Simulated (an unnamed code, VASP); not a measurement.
One calculation of Mg, two programs

```
CELL_PARAMETERS angstrom
3.09483 0.00000 0.00000
-1.54742 2.68020 0.00000
0.00000 0.00000 14.99810
ATOMIC_POSITIONS crystal
Mg 0.00000 0.00000 0.00000
```

Alike in both runs: task relaxation of cell and atoms; functional PBE; k mesh 12 × 12 × 4; occupations gaussian, width 0.1 eV; no spin polarisation.

|  | VASP | unnamed code |
| --- | --- | --- |
| version | VASP 6.6.1 | unnamed code |
| potentials or method | VASP PAW PBE potentials, release 64 (Mg), cutoff 600 eV | scalar-relativistic, plane waves, PAW |
| valence electrons in the cell | 2 | 10 |

|  | VASP | unnamed code | unnamed code less VASP |
| --- | --- | --- | --- |
| gap on the k mesh at the Fermi level, each at its own relaxed structure (eV) | none | none | - |
| relaxed volume (Å³/atom) | 120.24 | 120.16 | -0.073 |
| relaxed cell length with the largest relative difference (Å) | 3.043 | 3.042 | -0.0009 |

A gap of «none» marks a metal or a gap that the smearing closes. VASP's potentials hold 2 valence electrons a cell and the unnamed code's 10, so a difference there can come from the potentials and not from the codes.

Cost of the runs:

|  | VASP | unnamed code |
| --- | --- | --- |
| wall time | not given | 5.1 s |
| run on | 1 core | 2 threads |
| processor | AMD EPYC 7R43 (Zen 3) | Intel Xeon Platinum 8488C (Sapphire Rapids) |
| launch command | `mpirun -np 1 vasp_std > vasp.out` | `dft run input.yaml --threads 2 --pin off --max-ram 5120MiB --backend cpu --events-out ev --progress --plain --runs-dir out` |

Each run was timed once on a host shared with other jobs, which can slow it. The unnamed code's time covers its whole relaxation, of 4 steps. The unnamed code was a development build. These times show the scale of the cost.
